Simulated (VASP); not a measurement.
The system is TaV3.

```xyz
8
Lattice="5.4471 0.0000 0.0000 -2.7235 4.7173 0.0000 0.0000 0.0000 4.3721" Properties=species:S:1:pos:R:3 pbc="T T T"
Ta    0.0000    3.1449    1.0930
Ta    2.7235    1.5724    3.2791
V     2.7235    3.1417    1.0930
V    -1.3590    3.9295    3.2791
V     1.3645    0.7878    1.0930
V     0.0000    1.5756    3.2791
V     4.0826    0.7878    1.0930
V     1.3590    3.9295    3.2791
```

* Program: VASP 6.6.1
* Task: relaxation of cell and atoms
* Functional: PBE
* Potentials or basis: VASP PAW PBE potentials, release 64 (Ta_pv, V_sv)
* Cutoff: 600 eV
* k mesh: 6 × 6 × 4
* Occupations: gaussian, width 0.1 eV
* Spin: no spin polarisation

At the start: pressure 16.0 GPa; volume 14.04 Å³/atom.

Problem. How do energy, volume and symmetry change on relaxing?

Solution. Over 10 steps the energy falls by 112.4 meV/atom and the volume is 15.14 Å³/atom (+7.8 %); space group P6_3/mmc (No. 194, to 0.1 Å) before and after.

Step by step:
| step | energy change (eV) | largest force (eV/Å) | pressure (GPa) | volume (Å³) |
| --- | --- | --- | --- | --- |
| 1 | 0.0000 | 0.8003 | 16.01 | 112.34 |
| 2 | 0.1818 | 0.2977 | -16.71 | 136.66 |
| 3 | -0.5645 | 0.4411 | -2.31 | 122.87 |
| 4 | -0.8014 | 0.3055 | -1.74 | 122.31 |
| 5 | -0.8942 | 0.0952 | -0.75 | 121.68 |
| 6 | -0.8949 | 0.0701 | -0.62 | 121.61 |
| 7 | -0.8957 | 0.0516 | 1.00 | 120.51 |
| 8 | -0.8968 | 0.0603 | 0.28 | 120.99 |
| 9 | -0.8986 | 0.0452 | 0.19 | 121.08 |
| 10 | -0.8994 | 0.0331 | 0.11 | 121.15 |

Final structure:
```yaml
crystal:
  lattice:
    - [5.40918, 0.00000, 0.00000]
    - [-2.70459, 4.68449, 0.00000]
    - [0.00000, 0.00000, 4.78097]
  atoms:
    - { symbol: Ta, position: [0.33333, 0.66667, 0.25000] }
    - { symbol: Ta, position: [0.66667, 0.33333, 0.75000] }
    - { symbol: V, position: [0.84081, 0.68161, 0.25000] }
    - { symbol: V, position: [0.15919, 0.84081, 0.75000] }
    - { symbol: V, position: [0.31839, 0.15919, 0.25000] }
    - { symbol: V, position: [0.15919, 0.31839, 0.75000] }
    - { symbol: V, position: [0.84081, 0.15919, 0.25000] }
    - { symbol: V, position: [0.68161, 0.84081, 0.75000] }
```

Timing: a run of the PBE cell relaxation behind this (8 atoms in its input) needed 22 min of wall time on one MPI rank of AMD EPYC 9R45 (Zen 5). The command was `mpirun -np 1 vasp_std > vasp.out`. The host was shared, so the time is rough.
